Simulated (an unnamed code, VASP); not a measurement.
Al5GaSb6: VASP beside the unnamed code

```
Al Ga Sb
1.0
     4.40555    0.00000    0.00000
     0.00000    4.40555    0.00000
     0.00000    0.00000   18.62570
Al Ga Sb
5 1 6
Direct
  0.00000 0.00000 0.16685
  0.50000 0.50000 0.33376
  0.50000 0.50000 0.66624
  0.00000 0.00000 0.83315
  0.50000 0.50000 0.00000
  0.00000 0.00000 0.50000
  0.50000 0.00000 0.91659
  0.00000 0.50000 0.08341
  0.50000 0.00000 0.25029
  0.00000 0.50000 0.41690
  0.50000 0.00000 0.58310
  0.00000 0.50000 0.74971
```

Alike in both runs: functional PBE; k mesh 6 × 6 × 2; occupations gaussian, width 0.02 eV; no spin polarisation.

The unnamed code relaxed the structure, and its values are those at the end. VASP's run is a single point on that final structure, the one shown.

```csv
,VASP,unnamed code
version,VASP 6.6.1,unnamed code
potentials or method,"VASP PAW PBE potentials, release 64 (Al, Ga_d, Sb), cutoff 520 eV","scalar-relativistic, plane waves, PAW"
valence electrons in the cell,58,118
```

The unnamed code gave:

```
gap on the k mesh at the Fermi level (eV) : 0.86
least direct gap on the mesh (eV)         : 0.86
pressure (GPa)                            : 0.0
```

Question: Which values does VASP return?

Answer: gap on the k mesh at the Fermi level (eV): 0.86; least direct gap on the mesh (eV): 0.86; pressure (GPa): 0.2.

VASP's potentials hold 58 valence electrons a cell and the unnamed code's 118, so a difference there can come from the potentials and not from the codes.

Spin-orbit coupling is off throughout.

How long it took:

- unnamed code: 204 s of wall time on 1 thread of an Intel Xeon Platinum 8488C (Sapphire Rapids), started by `dft run input.yaml --threads 1 --pin off --max-ram 2560MiB --backend cpu --events-out ev --progress --plain --runs-dir out`.

Each time is that of a single run on a host shared with other jobs, which can slow it. The unnamed code's time covers its whole relaxation, of 4 steps. The unnamed code was a development build. These times show the scale of the cost.
